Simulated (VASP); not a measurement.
# ZrCl5 (P6/mmm) in VASP: single point with PBE

Aim: the single point of ZrCl5 with PBE.

Everything below comes from runs of VASP 6.6.1. Logs are shortened: lines on timing, memory, paths and dates and some standing lists are left out, and cuts for length are marked.

### Step 1. The cell of the first run

The structure is hexagonal, space group P6/mmm (No. 191). The conventional cell has a = 4.914 Å, b = 4.914 Å, c = 6.224 Å, α = 90.00°, β = 90.00°, γ = 120.00°. Within 3.7 Å of Zr (site symmetry 6/mmm) lie 8 Cl at 2.84 to 3.11 Å. Cl (site symmetry -6m2) has 8 Cl at 2.84 to 3.11 Å within 3.7 Å. Cl (site symmetry -6m2) has 5 Cl at 2.84 to 3.11 Å and 3 Zr at 2.84 Å within 3.7 Å. Cl (site symmetry 6/mmm) has 6 Cl at 2.84 Å and 2 Zr at 3.11 Å within 3.7 Å.

The cell was generated, and may not be a known phase.

### Step 2. Single point, PBE, collinear spin

File INCAR:

```
SYSTEM = ZrCl5
PREC = Accurate ; ENCUT = 520
EDIFF = 1E-6 ; ISMEAR = 0
SIGMA = 0.1 ; LREAL = .FALSE.
LASPH = .TRUE. ; NELM = 150
ALGO = Normal ; ISIF = 2
LWAVE = .FALSE. ; LCHARG = .TRUE.
ISPIN = 2 ; MAGMOM = 1 0 0 0 0 0
LORBIT = 11 ; LMAXMIX = 4
GGA = PE ; LELF = .TRUE.
LVHAR = .TRUE. ; NBANDS = 36
```

File KPOINTS:

```
regular mesh
0
G
  6 6 4
  0 0 0
```

File POSCAR:

```
ZrCl5
1.0
    4.9138176225      0.0000000000      0.0000000000
   -2.4569088112      4.2554908906      0.0000000000
    0.0000000000      0.0000000000      6.2235162043
Zr Cl
1 5
Direct
    0.0000000000      0.0000000000      0.5000000000
    0.3333333333      0.6666666667      0.0000000000
    0.6666666667      0.3333333333      0.0000000000
    0.3333333333      0.6666666667      0.5000000000
    0.6666666667      0.3333333333      0.5000000000
    0.0000000000      0.0000000000      0.0000000000
```

Potentials or basis: VASP PAW PBE potentials, release 64 (Zr_sv, Cl).

Started as:

```sh
$ cat potpaw_PBE.64/Zr_sv/POTCAR potpaw_PBE.64/Cl/POTCAR > POTCAR
$ mpirun -np 1 vasp_std > vasp.out
```

OUTCAR:

```text
SYSTEM = ZrCl5
   PREC = Accurate
   ENCUT = 520
   EDIFF = 1E-6
   ISMEAR = 0
   LREAL = .FALSE.
   LASPH = .TRUE.
   NELM = 150
   ISIF = 2
   ISPIN = 2
   LORBIT = 11
   GGA = PE

 ion  position               nearest neighbor table
   1  0.000  0.000  0.500-   4 2.84   5 2.84   4 2.84   5 2.84   5 2.84   4 2.84   6 3.11   6 3.11

   2  0.333  0.667  0.000-
   3  0.667  0.333  0.000-
   4  0.333  0.667  0.500-   1 2.84   1 2.84   1 2.84
   5  0.667  0.333  0.500-   1 2.84   1 2.84   1 2.84
   6  0.000  0.000  0.000-   1 3.11   1 3.11

  LATTYP: Found a hexagonal cell.
 ALAT       =     4.9138176225
 C/A-ratio  =     1.2665338200

  Lattice vectors:

 A1 = (   4.9138176225,   0.0000000000,   0.0000000000)
 A2 = (  -2.4569088112,   4.2554908906,   0.0000000000)
 A3 = (   0.0000000000,   0.0000000000,   6.2235162043)

Analysis of symmetry for initial positions (statically):
=====================================================================
 Subroutine PRICEL returns:
 Original cell was already a primitive cell.

 Routine SETGRP: Setting up the symmetry group for a
 hexagonal supercell.

 Subroutine GETGRP returns: Found 24 space group operations
 (whereof 24 operations were pure point group operations)
 out of a pool of 24 trial point group operations.

The static configuration has the point symmetry D_6h.

Analysis of symmetry for dynamics (positions and initial velocities):
=====================================================================
 Subroutine PRICEL returns:
 Original cell was already a primitive cell.

 Routine SETGRP: Setting up the symmetry group for a
 hexagonal supercell.

 Subroutine GETGRP returns: Found 24 space group operations
 (whereof 24 operations were pure point group operations)
 out of a pool of 24 trial point group operations.

The dynamic configuration has the point symmetry D_6h.

Analysis of structural, dynamic, and magnetic symmetry:
=====================================================================
 Subroutine PRICEL returns:
 Original cell was already a primitive cell.

 Routine SETGRP: Setting up the symmetry group for a
 hexagonal supercell.

 Subroutine GETGRP returns: Found 24 space group operations
 (whereof 24 operations were pure point group operations)
 out of a pool of 24 trial point group operations.

The overall configuration has the point symmetry D_6h.

 Subroutine INISYM returns: Found 24 space group operations
 (whereof 24 operations are pure point group operations),
 and found     1 'primitive' translations

----------------------------------------------------------------------------------------

                                     Primitive cell

  volume of cell :     130.1381

  direct lattice vectors                    reciprocal lattice vectors
     4.913817622  0.000000000  0.000000000     0.203507756  0.117495258  0.000000000
    -2.456908811  4.255490891  0.000000000     0.000000000  0.234990516  0.000000000
     0.000000000  0.000000000  6.223516204     0.000000000  0.000000000  0.160680870

  length of vectors
     4.913817622  4.913817622  6.223516204     0.234990516  0.234990516  0.160680870

  position of ions in fractional coordinates (direct lattice)
     0.000000000  0.000000000  0.500000000
     0.333333333  0.666666667  0.000000000
     0.666666667  0.333333333  0.000000000
     0.333333333  0.666666667  0.500000000
     0.666666667  0.333333333  0.500000000
     0.000000000  0.000000000  0.000000000

  ion indices of the primitive-cell ions
   primitive index   ion index
                 1           1
                 2           2
                 3           3
                 4           4
                 5           5
                 6           6

----------------------------------------------------------------------------------------

 KPOINTS: regular mesh

Automatic generation of k-mesh.
 Grid dimensions read from file:
 generate k-points for:    6    6    4

 Generating k-lattice:

  Cartesian coordinates                     Fractional coordinates (reciprocal lattice)
     0.033917959  0.019582543  0.000000000     0.166666667  0.000000000  0.000000000
     0.000000000  0.039165086  0.000000000     0.000000000  0.166666667  0.000000000
     0.000000000  0.000000000  0.040170218     0.000000000  0.000000000  0.250000000

  Length of vectors
     0.039165086  0.039165086  0.040170218

  Shift w.r.t. Gamma in fractional coordinates (k-lattice)
     0.000000000  0.000000000  0.000000000

 Subroutine IBZKPT returns following result:
 ===========================================

 Found     21 irreducible k-points:

 Following reciprocal coordinates:
            Coordinates               Weight
  0.000000  0.000000  0.000000      1.000000
  0.166667  0.000000  0.000000      6.000000
  0.333333  0.000000  0.000000      6.000000
  0.500000  0.000000  0.000000      3.000000
  0.166667  0.166667  0.000000      6.000000
  0.333333  0.166667  0.000000     12.000000
[... 13 lines left out ...]
  0.333333  0.166667  0.500000     12.000000
  0.333333  0.333333  0.500000      2.000000
   k-points           NKPTS =     21   k-points in BZ     NKDIM =     21   number of bands    NBANDS=     36
   number of dos      NEDOS =    301   number of ions     NIONS =      6
   total plane-waves  NPLWV =  76800
   dimension x,y,z NGX =    40 NGY =   40 NGZ =   48
   dimension x,y,z NGXF=    80 NGYF=   80 NGZF=   96
   ions per type =               1   5
   NGX,Y,Z   is equivalent  to a cutoff of  13.53, 13.53, 12.82 a.u.
   NGXF,Y,Z  is equivalent  to a cutoff of  27.07, 27.07, 25.64 a.u.
 SYSTEM =  ZrCl5
   PREC   = accura    normal or accurate (medium, high low for compatibility)
   ISTART =      0    job   : 0-new  1-cont  2-samecut
   ICHARG =      2    charge: 1-file 2-atom 10-const
   ISPIN  =      2    spin polarized calculation?
   LNONCOLLINEAR =      F non collinear calculations
   LSORBIT =      F    spin-orbit coupling
   LASPH  =      T    aspherical Exc in radial PAW
   ENCUT  =  520.0 eV  38.22 Ry    6.18 a.u.   9.14  9.14 11.57*2*pi/ulx,y,z
   NELM   =    150;   NELMIN=  2; NELMDL= -5     # of ELM steps
   EDIFF  = 0.1E-05   stopping-criterion for ELM
   LREAL  =      F    real-space projection
[... 7 lines left out ...]
   TEBEG  =    0.0;   TEEND  =   0.0 temperature during run
   PSTRESS=    0.0 pullay stress
   NELECT =      47.0000    total number of electrons
   NUPDOWN=      -1.0000    fix difference up-down
   EMIN   =  10.00;   EMAX   =-10.00  energy-range for DOS
   EFERMI =   0.00;   METHOD = LEGACY
   ISMEAR =     0;   SIGMA  =   0.10  broadening in eV -4-tet -1-fermi 0-gaus
   EFERMI_NEDOS =   21; number of points for ismear=-14 and -15
   IALGO  =     38    algorithm
   IMIX   =      4    mixing-type and parameters
     AMIX     =   0.40;   BMIX     =  1.00
     AMIX_MAG =   1.60;   BMIX_MAG =  1.00
  volume/ion in A,a.u.               =      21.69       146.37
  Fermi-wavevector in a.u.,A,eV,Ry     =   1.165841  2.203120 18.492834  1.359185
  Thomas-Fermi vector in A             =   2.302362
   LORBIT       =     11    0 simple, 1 ext, 2 COOP (PROOUT), +10 PAW based schemes
   GGA     = PE    functional components
   LHFCALC =     F    Hartree Fock is set to
   AEXX    =    0.0000 exact exchange contribution
   IVDW    =     0    specifies the selected vdW correction
   LEPSILON=     F    determine dielectric tensor
   LRPA    =     F    only Hartree local field effects (RPA)
 spin polarized calculation
 Gauss-broadening in eV      SIGMA  =   0.10
  energy-cutoff  :      520.00
  volume of cell :      130.14
 maximum number of plane-waves:      3542
 NGX is ok and might be reduce to    40

 number of electron      46.9999999 magnetization       0.0223084

 Free energy of the ion-electron system (eV)
  ---------------------------------------------------
  ext. energy  EPLUGINS =         0.00000000
  ---------------------------------------------------
  free energy    TOTEN  =       -19.15437106 eV

  energy without entropy =      -19.10578749  energy(sigma->0) =      -19.13007928

 E-fermi :   4.7429     XC(G=0):  -9.6264

 val. band max:        4.7403244065   @ k =   0.3333   0.1667   0.2500
 cond. band min:       4.7497612447   @ k =   0.3333   0.1667   0.2500
 fundamental gap:      0.0094368382
 Fermi energy:         4.7428918981

 spin component 1

 k-point     1 :       0.0000    0.0000    0.0000
  band No.  band energies     occupation
      1     -46.6539      1.00000
      2     -24.5796      1.00000
      3     -24.5796      1.00000
      4     -24.5099      1.00000
      5     -12.4892      1.00000
      6     -11.3875      1.00000
[... 787 lines left out ...]
     34      13.7537      0.00000
     35      14.4170      0.00000
 Fermi energy:         4.7428918981

 spin component 2

 k-point     1 :       0.0000    0.0000    0.0000
  band No.  band energies     occupation
      1     -46.6541      1.00000
      2     -24.5798      1.00000
      3     -24.5798      1.00000
      4     -24.5104      1.00000
      5     -12.4888      1.00000
      6     -11.3819      1.00000
[... 787 lines left out ...]
     34      13.7553      0.00000
     35      14.4196      0.00000
 [bands above 35 left out]

------------------------ aborting loop because EDIFF is reached ----------------------------------------

  FORCE on cell =-STRESS in cart. coord.  units (eV):
  Direction    XX          YY          ZZ          XY          YZ          ZX
  --------------------------------------------------------------------------------------
  -------------------------------------------------------------------------------------
  Total       -0.0277841     -0.0277841     -0.1644778     -0.0000000      0.0000000      0.0000000
  in kB       -0.3420599     -0.3420599     -2.0249455     -0.0000000      0.0000000      0.0000000
  external PRESSURE =      -0.9030217 kB  Pullay stress =       0.0000000 kB

 VOLUME and BASIS-vectors are now :
 -----------------------------------------------------------------------------
  energy-cutoff  :      520.00
  volume of cell :      130.14
      direct lattice vectors                 reciprocal lattice vectors
     4.913817622  0.000000000  0.000000000     0.203507756  0.117495258  0.000000000
    -2.456908811  4.255490891  0.000000000     0.000000000  0.234990516  0.000000000
     0.000000000  0.000000000  6.223516204     0.000000000  0.000000000  0.160680870

 POSITION                                       TOTAL-FORCE (eV/Angst)
 -----------------------------------------------------------------------------------
      0.00000      0.00000      3.11176        -0.000000      0.000000     -0.000000
     -0.00000      2.83699      0.00000        -0.000000      0.000000     -0.000000
      2.45691      1.41850      0.00000         0.000000     -0.000000     -0.000000
     -0.00000      2.83699      3.11176        -0.000000      0.000000      0.000000
      2.45691      1.41850      3.11176         0.000000      0.000000     -0.000000
      0.00000      0.00000      0.00000        -0.000000      0.000000     -0.000000
 -----------------------------------------------------------------------------------
    total drift:                                0.000000     -0.000000     -0.000000

  FREE ENERGIE OF THE ION-ELECTRON SYSTEM (eV)
  ---------------------------------------------------
  free  energy   TOTEN  =       -19.1543710598 eV

  energy  without entropy=      -19.1057874922  energy(sigma->0) =      -19.13007928

 total charge

# of ion       s       p       d       tot
------------------------------------------
    1        2.084   5.934   1.350   9.368
    2        1.636   3.362   0.000   4.998
    3        1.636   3.362   0.000   4.998
    4        1.610   3.487   0.000   5.097
    5        1.610   3.487   0.000   5.097
    6        1.626   3.368   0.000   4.994
--------------------------------------------------
tot         10.202  23.001   1.350  34.552

 magnetization (x)

# of ion       s       p       d       tot
------------------------------------------
    1       -0.000  -0.000  -0.000  -0.000
    2        0.000   0.010   0.000   0.010
    3        0.000   0.010   0.000   0.010
    4       -0.000   0.000   0.000   0.000
    5       -0.000   0.000   0.000   0.000
    6        0.000   0.001   0.000   0.001
--------------------------------------------------
tot          0.000   0.021  -0.000   0.021
```

Wall time 3 min (1 thread of Intel Xeon 8481C, shared host); peak memory 0.4 GiB.

Results:

```yaml
Free_energy: -19.1544 eV
Pressure: -0.1 GPa
Net_moment: 0.02 μB per cell
Valence_electrons_inside_the_program's_atomic_spheres: Zr 9.37; Cl 5.00, 5.10, 4.99 (each value once)
```
